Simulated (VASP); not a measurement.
# Zr3PdSe4 (I4/mmm) in VASP: single point with PBE

Aim: the single point of Zr3PdSe4 with PBE.

Everything below comes from runs of VASP 6.6.1. Logs are shortened: lines on timing, memory, paths and dates and some standing lists are left out, and cuts for length are marked.

**1. The cell of the first run**

Symmetry: I4/mmm, No. 139, tetragonal system. Conventional cell: a = 5.715 Å, b = 5.715 Å, c = 15.233 Å, α = 90.00°, β = 90.00°, γ = 90.00°. Zr (site symmetry 4/mmm) has 4 Zr at 2.86 Å and 8 Se at 3.77 Å within 3.8 Å. Within 3.2 Å of Zr (site symmetry mmm) lie 2 Se at 2.46 Å and 2 Zr at 2.86 Å and 2 Pd at 2.86 Å. Within 3.8 Å of Pd (site symmetry 4/mmm) lie 4 Zr at 2.86 Å and 8 Se at 3.77 Å. Within 3.2 Å of Se (site symmetry 2mm) lie 1 Zr at 2.46 Å and 1 Se at 2.69 Å.

The cell was generated, and may not be a known phase.

**2. Single point, PBE**

INCAR

```
SYSTEM = Zr3PdSe4
PREC = Accurate ; ENCUT = 500
EDIFF = 1E-6 ; ISMEAR = 0
SIGMA = 0.15 ; LREAL = .FALSE.
LASPH = .TRUE. ; NELM = 120
ALGO = Normal ; ISIF = 2
LWAVE = .FALSE. ; LCHARG = .FALSE.
GGA = PE ; NBANDS = 45
GGA_COMPAT = .FALSE.
```

KPOINTS

```
Automatic mesh
0
G
  3 3 3
  0 0 0
```

POSCAR

```
Zr3PdSe4
1.0
   -2.8577099092      2.8577099092      7.6163652251
    2.8577099092     -2.8577099092      7.6163652251
    2.8577099092      2.8577099092     -7.6163652251
Zr Pd Se
3 1 4
Direct
    0.5000000000      0.5000000000      0.0000000000
    0.5000000000      0.0000000000      0.5000000000
    0.0000000000      0.5000000000      0.5000000000
    0.0000000000      0.0000000000      0.0000000000
    0.1615486472      0.6615486472      0.5000000000
    0.6615486472      0.1615486472      0.5000000000
    0.8384513528      0.3384513528      0.5000000000
    0.3384513528      0.8384513528      0.5000000000
```

Potentials or basis: VASP PAW PBE potentials, release 64 (Zr_sv, Pd, Se).

Run with:

```bash
$ cat potpaw_PBE.64/Zr_sv/POTCAR potpaw_PBE.64/Pd/POTCAR potpaw_PBE.64/Se/POTCAR > POTCAR
$ mpirun -np 1 vasp_std > vasp.out
```

OUTCAR:

```text
SYSTEM = Zr3PdSe4
   PREC = Accurate
   ENCUT = 500
   EDIFF = 1E-6
   ISMEAR = 0
   LREAL = .FALSE.
   LASPH = .TRUE.
   NELM = 120
   ISIF = 2
   GGA = PE

 ion  position               nearest neighbor table
   1  0.500  0.500  0.000-   2 2.86   3 2.86   2 2.86   3 2.86
   2  0.500  0.000  0.500-   6 2.46   8 2.46   1 2.86   4 2.86   1 2.86   4 2.86
   3  0.000  0.500  0.500-   5 2.46   7 2.46   1 2.86   4 2.86   4 2.86   1 2.86
   4  0.000  0.000  0.000-   2 2.86   3 2.86   3 2.86   2 2.86
   5  0.162  0.662  0.500-   3 2.46   8 2.69
   6  0.662  0.162  0.500-   2 2.46   7 2.69
   7  0.838  0.338  0.500-   3 2.46   6 2.69
   8  0.338  0.838  0.500-   2 2.46   5 2.69

  LATTYP: Found a body centered tetragonal cell.
 ALAT       =     5.7154198184
 C/A-ratio  =     2.6651988715

  Lattice vectors:

 A1 = (  -2.8577099092,   2.8577099092,   7.6163652251)
 A2 = (   2.8577099092,  -2.8577099092,   7.6163652251)
 A3 = (   2.8577099092,   2.8577099092,  -7.6163652251)

Analysis of symmetry for initial positions (statically):
=====================================================================
 Subroutine PRICEL returns:
 Original cell was already a primitive cell.

 Routine SETGRP: Setting up the symmetry group for a
 body centered tetragonal supercell.

 Subroutine GETGRP returns: Found 16 space group operations
 (whereof 16 operations were pure point group operations)
 out of a pool of 16 trial point group operations.

The static configuration has the point symmetry D_4h.

Analysis of symmetry for dynamics (positions and initial velocities):
=====================================================================
 Subroutine PRICEL returns:
 Original cell was already a primitive cell.

 Routine SETGRP: Setting up the symmetry group for a
 body centered tetragonal supercell.

 Subroutine GETGRP returns: Found 16 space group operations
 (whereof 16 operations were pure point group operations)
 out of a pool of 16 trial point group operations.

The dynamic configuration has the point symmetry D_4h.

 Subroutine INISYM returns: Found 16 space group operations
 (whereof 16 operations are pure point group operations),
 and found     1 'primitive' translations

----------------------------------------------------------------------------------------

                                     Primitive cell

  volume of cell :     248.7964

  direct lattice vectors                    reciprocal lattice vectors
    -2.857709909  2.857709909  7.616365225     0.000000000  0.174965275  0.065648112
     2.857709909 -2.857709909  7.616365225     0.174965275  0.000000000  0.065648112
     2.857709909  2.857709909 -7.616365225     0.174965275  0.174965275  0.000000000

  length of vectors
     8.622182502  8.622182502  8.622182502     0.186875686  0.186875686  0.247438265

  position of ions in fractional coordinates (direct lattice)
     0.500000000  0.500000000  0.000000000
     0.500000000  0.000000000  0.500000000
     0.000000000  0.500000000  0.500000000
     0.000000000  0.000000000  0.000000000
     0.161548647  0.661548647  0.500000000
     0.661548647  0.161548647  0.500000000
     0.838451353  0.338451353  0.500000000
     0.338451353  0.838451353  0.500000000

  ion indices of the primitive-cell ions
   primitive index   ion index
                 1           1
                 2           2
                 3           3
                 4           4
                 5           5
                 6           6
                 7           7
                 8           8

----------------------------------------------------------------------------------------

 KPOINTS: Automatic mesh

Automatic generation of k-mesh.
 Grid dimensions read from file:
 generate k-points for:    3    3    3

 Generating k-lattice:

  Cartesian coordinates                     Fractional coordinates (reciprocal lattice)
     0.000000000  0.058321758  0.021882704     0.333333333  0.000000000 -0.000000000
     0.058321758  0.000000000  0.021882704     0.000000000  0.333333333 -0.000000000
     0.058321758  0.058321758  0.000000000     0.000000000  0.000000000  0.333333333

  Length of vectors
     0.062291895  0.062291895  0.082479422

  Shift w.r.t. Gamma in fractional coordinates (k-lattice)
     0.000000000  0.000000000  0.000000000

 Subroutine IBZKPT returns following result:
 ===========================================

 Found      6 irreducible k-points:

 Following reciprocal coordinates:
            Coordinates               Weight
  0.000000  0.000000  0.000000      1.000000
  0.333333  0.000000  0.000000      8.000000
  0.333333  0.333333  0.000000      8.000000
 -0.333333  0.333333  0.000000      4.000000
 -0.333333  0.333333  0.333333      4.000000
 -0.333333 -0.333333  0.333333      2.000000
   k-points           NKPTS =      6   k-points in BZ     NKDIM =      6   number of bands    NBANDS=     45
   number of dos      NEDOS =    301   number of ions     NIONS =      8
   total plane-waves  NPLWV = 262144
   dimension x,y,z NGX =    64 NGY =   64 NGZ =   64
   dimension x,y,z NGXF=   128 NGYF=  128 NGZF=  128
   ions per type =               3   1   4
   NGX,Y,Z   is equivalent  to a cutoff of  12.34, 12.34, 12.34 a.u.
   NGXF,Y,Z  is equivalent  to a cutoff of  24.68, 24.68, 24.68 a.u.
 SYSTEM =  Zr3PdSe4
   PREC   = accura    normal or accurate (medium, high low for compatibility)
   ISTART =      0    job   : 0-new  1-cont  2-samecut
   ICHARG =      2    charge: 1-file 2-atom 10-const
   ISPIN  =      1    spin polarized calculation?
   LNONCOLLINEAR =      F non collinear calculations
   LSORBIT =      F    spin-orbit coupling
   LASPH  =      T    aspherical Exc in radial PAW
   ENCUT  =  500.0 eV  36.75 Ry    6.06 a.u.  15.72 15.72 15.72*2*pi/ulx,y,z
   NELM   =    120;   NELMIN=  2; NELMDL= -5     # of ELM steps
   EDIFF  = 0.1E-05   stopping-criterion for ELM
   LREAL  =      F    real-space projection
   EDIFFG = 0.1E-04   stopping-criterion for IOM
   NSW    =      0    number of steps for IOM
   IBRION =     -1    ionic relax: 0-MD 1-quasi-New 2-CG
   NFREE  =      0    steps in history (QN), initial steepest desc. (CG)
   ISIF   =      2    stress and relaxation
   ISYM   =      2    0-nonsym 1-usesym 2-fastsym
   POTIM  = 0.5000    time-step for ionic-motion
   TEBEG  =    0.0;   TEEND  =   0.0 temperature during run
   PSTRESS=    0.0 pullay stress
   NELECT =      70.0000    total number of electrons
   NUPDOWN=      -1.0000    fix difference up-down
   EMIN   =  10.00;   EMAX   =-10.00  energy-range for DOS
   EFERMI =   0.00;   METHOD = LEGACY
   ISMEAR =     0;   SIGMA  =   0.15  broadening in eV -4-tet -1-fermi 0-gaus
   EFERMI_NEDOS =   21; number of points for ismear=-14 and -15
   IALGO  =     38    algorithm
   IMIX   =      4    mixing-type and parameters
     AMIX     =   0.40;   BMIX     =  1.00
     AMIX_MAG =   1.60;   BMIX_MAG =  1.00
  volume/ion in A,a.u.               =      31.10       209.87
  Fermi-wavevector in a.u.,A,eV,Ry     =   1.072736  2.027177 15.657073  1.150762
  Thomas-Fermi vector in A             =   2.208515
   LORBIT       =      0    0 simple, 1 ext, 2 COOP (PROOUT), +10 PAW based schemes
   GGA     = PE    functional components
   LHFCALC =     F    Hartree Fock is set to
   AEXX    =    0.0000 exact exchange contribution
   IVDW    =     0    specifies the selected vdW correction
   LEPSILON=     F    determine dielectric tensor
   LRPA    =     F    only Hartree local field effects (RPA)
 non-spin polarized calculation
 Gauss-broadening in eV      SIGMA  =   0.15
  energy-cutoff  :      500.00
  volume of cell :      248.80
 maximum number of plane-waves:      6347
   NGX = 31   NGY = 31   NGZ = 31

 number of electron      69.9999997 magnetization

 Free energy of the ion-electron system (eV)
  ---------------------------------------------------
  ext. energy  EPLUGINS =         0.00000000
  ---------------------------------------------------
  free energy    TOTEN  =       -42.19290383 eV

  energy without entropy =      -42.07580661  energy(sigma->0) =      -42.13435522

 E-fermi :   2.8703     XC(G=0):  -8.6310

 val. band max:        2.8639496234   @ k =   0.3333   0.3333   0.0000
 cond. band min:       2.9219628111   @ k =  -0.3333   0.3333   0.3333
 fundamental gap:      0.0580131877
 Fermi energy:         2.8702899079

 k-point     1 :       0.0000    0.0000    0.0000
  band No.  band energies     occupation
      1     -46.4641      2.00000
      2     -45.6526      2.00000
      3     -45.6394      2.00000
      4     -24.8547      2.00000
      5     -24.7357      2.00000
      6     -24.7357      2.00000
[... 37 lines left out ...]
     44       6.1357      0.00000
     45       6.1357      0.00000

 k-point     2 :       0.3333    0.0000    0.0000
  band No.  band energies     occupation
      1     -46.4585      2.00000
      2     -45.6542      2.00000
      3     -45.6444      2.00000
      4     -24.8504      2.00000
      5     -24.7317      2.00000
      6     -24.4806      2.00000
[... 37 lines left out ...]
     44       5.8023      0.00000
     45       5.8993      0.00000

 k-point     3 :       0.3333    0.3333    0.0000
  band No.  band energies     occupation
      1     -46.4528      2.00000
      2     -45.6543      2.00000
      3     -45.6510      2.00000
      4     -24.8461      2.00000
      5     -24.4769      2.00000
      6     -24.4726      2.00000
[... 37 lines left out ...]
     44       5.4385      0.00000
     45       5.5590      0.00000

 k-point     4 :      -0.3333    0.3333    0.0000
  band No.  band energies     occupation
      1     -46.4528      2.00000
      2     -45.6543      2.00000
      3     -45.6510      2.00000
      4     -24.8461      2.00000
      5     -24.4769      2.00000
      6     -24.4726      2.00000
[... 37 lines left out ...]
     44       5.4345      0.00000
     45       5.7336      0.00000

 k-point     5 :      -0.3333    0.3333    0.3333
  band No.  band energies     occupation
      1     -46.4585      2.00000
      2     -45.6542      2.00000
      3     -45.6444      2.00000
      4     -24.8504      2.00000
      5     -24.7317      2.00000
      6     -24.4806      2.00000
[... 37 lines left out ...]
     44       5.8501      0.00000
     45       5.9614      0.00000

 k-point     6 :      -0.3333   -0.3333    0.3333
  band No.  band energies     occupation
      1     -46.4641      2.00000
      2     -45.6526      2.00000
      3     -45.6394      2.00000
      4     -24.8547      2.00000
      5     -24.7357      2.00000
      6     -24.7357      2.00000
[... 37 lines left out ...]
     44       6.0063      0.00000
     45       6.0087      0.00000

------------------------ aborting loop because EDIFF is reached ----------------------------------------

  FORCE on cell =-STRESS in cart. coord.  units (eV):
  Direction    XX          YY          ZZ          XY          YZ          ZX
  --------------------------------------------------------------------------------------
  -------------------------------------------------------------------------------------
  Total       -0.0494434     -0.0494434      0.3224181      0.0000000      0.0000000      0.0000000
  in kB       -0.3184016     -0.3184016      2.0762799      0.0000000      0.0000000      0.0000000
  external PRESSURE =       0.4798255 kB  Pullay stress =       0.0000000 kB

 VOLUME and BASIS-vectors are now :
 -----------------------------------------------------------------------------
  energy-cutoff  :      500.00
  volume of cell :      248.80
      direct lattice vectors                 reciprocal lattice vectors
    -2.857709909  2.857709909  7.616365225     0.000000000  0.174965275  0.065648112
     2.857709909 -2.857709909  7.616365225     0.174965275  0.000000000  0.065648112
     2.857709909  2.857709909 -7.616365225     0.174965275  0.174965275  0.000000000

 POSITION                                       TOTAL-FORCE (eV/Angst)
 -----------------------------------------------------------------------------------
      0.00000      0.00000      7.61637        -0.000000     -0.000000      0.000000
      0.00000      2.85771      0.00000        -0.000000     -0.000000      0.000000
      2.85771      0.00000      0.00000        -0.000000     -0.000000      0.000000
      0.00000      0.00000      0.00000        -0.000000     -0.000000      0.000000
      2.85771      0.00000      2.46083        -0.000000      0.000000      0.005673
      0.00000      2.85771      2.46083         0.000000     -0.000000      0.005673
     -0.00000      2.85771      5.15554         0.000000     -0.000000     -0.005673
      2.85771     -0.00000      5.15554        -0.000000      0.000000     -0.005673
 -----------------------------------------------------------------------------------
    total drift:                               -0.000000     -0.000000      0.000000

  FREE ENERGIE OF THE ION-ELECTRON SYSTEM (eV)
  ---------------------------------------------------
  free  energy   TOTEN  =       -42.1929038251 eV

  energy  without entropy=      -42.0758066143  energy(sigma->0) =      -42.13435522
```

Run time: 2.4 min. Hardware: 1 thread of Intel Xeon 8481C, shared host; peak memory 0.57 GiB.

Results:

```yaml
Free_energy: -42.1929 eV
Pressure: 0.0 GPa
Largest_force: 0.006 eV/Å
Band_gap_on_the_k_mesh: zero (bands 35 and 36 overlap by 0.24 eV)
```

Forces on the atoms (eV/Å):
```
Zr   0.000  0.000  0.000
Zr   0.000  0.000  0.000
Zr   0.000  0.000  0.000
Pd   0.000  0.000  0.000
Se   0.000  0.000  0.006
Se   0.000  0.000  0.006
Se   0.000  0.000 -0.006
Se   0.000  0.000 -0.006
```

Levels at points of the mesh, in eV from the Fermi level:
| k point | band 31 | band 32 | band 33 | band 34 | band 35 | band 36 | band 37 | band 38 | band 39 | band 40 |
| --- | --- | --- | --- | --- | --- | --- | --- | --- | --- | --- |
| (0.00, 0.00, 0.00) | -1.04 | -1.02 | -0.79 | -0.79 | -0.74 | -0.24 | 0.63 | 0.89 | 0.89 | 1.04 |

Caveat: the k points lie up to 0.39 Å⁻¹ apart.

The gap in the log of VASP goes by the Fermi energy; the results here count the filled bands.